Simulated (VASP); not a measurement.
Here is a VASP 6.6.1 calculation.

POSCAR

```
CdS
1.0
    0.0000000000      2.7532440000      2.7532440000
    2.7532440000      0.0000000000      2.7532440000
    2.7532440000      2.7532440000      0.0000000000
Cd S
1 1
Direct
    0.0000000000      0.0000000000      0.0000000000
    0.5000000000      0.5000000000      0.5000000000
```

INCAR.step1

```
  ALGO = Normal
  EDIFF = 1E-5
  ENCUT = 440
  GGA = PE
  GGA_COMPAT = F
  ISIF = 2
  ISMEAR = -1
  LASPH = T
  LREAL = F
  LWAVE = T
  NBANDS = 16
  NELM = 120
  PREC = Accurate
  SIGMA = 0.02
```

Contents of INCAR.step2:

```
  AEXX = 0.1
  ALGO = Normal
  EDIFF = 1E-6
  ENCUT = 440
  GGA_COMPAT = F
  ISIF = 2
  ISMEAR = -1
  ISTART = 1
  LASPH = T
  LCHARG = T
  LELF = T
  LHFCALC = T
  LMIXTAU = T
  LREAL = F
  LVHAR = T
  LWAVE = F
  METAGGA = R2SCAN
  NBANDS = 16
  NELM = 120
  PREC = Accurate
  PRECFOCK = Normal
  SIGMA = 0.02
```

File KPOINTS:

```
k-points
0
Gamma
  4 4 4
```

Potentials or basis: VASP PAW PBE potentials, release 64 (Cd, S).

Run with:

```sh
$ cat potpaw_PBE.64/Cd/POTCAR potpaw_PBE.64/S/POTCAR > POTCAR
$ cp INCAR.step1 INCAR
$ mpirun -np 1 vasp_std > vasp.out
$ cp INCAR.step2 INCAR
$ mpirun -np 1 vasp_std > vasp.out
```

Task: Estimate the band gap on the k mesh.

Result: 1.32 eV (least direct gap 2.74 eV).

Task: What does it give for the pressure?

Result: -2.2 GPa.

Caveat: the k points lie up to 0.49 Å⁻¹ apart; the PAW data sets were made with another functional, which shifts forces and pressure a little. A k mesh can miss the band edges.

Timing: the r2SCANh single point behind this (2 atoms in its input) took 4.6 min of wall time on one MPI rank of Intel Xeon Platinum 8259CL (Skylake/Cascade Lake). The host was shared with other jobs, which can slow a run.
